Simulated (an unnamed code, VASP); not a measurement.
One calculation of LiB7, two programs

INCAR

```
PREC = Accurate
ENCUT = 600
EDIFF = 1E-6
ISMEAR = 0
SIGMA = 0.1
LREAL = F
LASPH = T
NELM = 60
ALGO = Normal
ISIF = 3
LWAVE = F
LCHARG = F
GGA = PE
IBRION = 2
NSW = 90
EDIFFG = -0.04
```

Contents of KPOINTS:

```
Automatic mesh
0
Gamma
  6 6 4
```

The input POSCAR:

```
LiB7
1.0
    3.6465191700      0.0000000000      0.0000000000
   -1.8232595800      3.1579782400      0.0000000000
    0.0000000000      0.0000000000      6.7059487500
Li B
1 7
Direct
    0.6666666700      0.3333333300      0.5000000000
    0.0000000000      0.0000000000      0.6666666700
    0.0000000000      0.0000000000      0.0000000000
    0.0000000000      0.0000000000      0.3333333300
    0.3333333300      0.6666666700      0.8333333300
    0.3333333300      0.6666666700      0.1666666700
    0.6666666700      0.3333333300      0.8333333300
    0.6666666700      0.3333333300      0.1666666700
```

Input for the unnamed code:

```yaml
crystal:
  lattice:
    - [3.64651917, 0.0, 0.0]
    - [-1.82325958, 3.15797824, 0.0]
    - [0.0, 0.0, 6.70594875]
  atoms:
    - { symbol: Li, position: [0.66666667, 0.33333333, 0.5] }
    - { symbol: B, position: [0.0, 0.0, 0.66666667] }
    - { symbol: B, position: [0.0, 0.0, 0.0] }
    - { symbol: B, position: [0.0, 0.0, 0.33333333] }
    - { symbol: B, position: [0.33333333, 0.66666667, 0.83333333] }
    - { symbol: B, position: [0.33333333, 0.66666667, 0.16666667] }
    - { symbol: B, position: [0.66666667, 0.33333333, 0.83333333] }
    - { symbol: B, position: [0.66666667, 0.33333333, 0.16666667] }
basis:
  ecutwfc: 420
kpoints:
  mp_grid: { grid: [6, 6, 4] }
hamiltonian:
  xc: pbe
scf:
  occupations: { method: gaussian, width: 0.1 }
  lower_state_search: "off"
output:
  forces: true
  stress: true
  eigenvalues: true
relax:
  adjacent_minimum: "off"
  f_tol: 0.04
  max_steps: 70
  cell: { stress_tol: 0.4 }
```

Change from the starting cell: ordered superstructure of omega with vacancies (P-6m2, No. 187).

Alike in both runs: task relaxation of cell and atoms; functional PBE; k mesh 6 × 6 × 4; occupations gaussian, width 0.1 eV; no spin polarisation.

|  | VASP | unnamed code |
| --- | --- | --- |
| version | VASP 6.6.1 | unnamed code |
| potentials or method | VASP PAW PBE potentials, release 64 (Li_sv, B), cutoff 600 eV | scalar-relativistic, plane waves, PAW |
| valence electrons in the cell | 24 | 24 |

```csv
,VASP,unnamed code,unnamed code less VASP
"gap on the k mesh at the Fermi level, each at its own relaxed structure (eV)",none,none,-
relaxed volume (Å³/atom),7.20,7.18,-0.023
relaxed cell length with the largest relative difference (Å),7.632,7.596,-0.0365
```

A gap of «none» marks a metal or a gap that the smearing closes.

Noted on VASP's run: the cutoff is short for stress, so the pressure is rough; the volume moved by over 15 %.

Run times:

- unnamed code: 84 s of wall time on 1 thread of an Arm Neoverse V1, started by `dft run input.yaml --threads 1 --pin off --max-ram 2048MiB --backend cpu --events-out ev --progress --plain --runs-dir out`.

Each run was timed once on a shared host, so it is rough. The unnamed code's time covers its whole relaxation, of 22 steps. The unnamed code was a development build. These times show the scale of the cost.
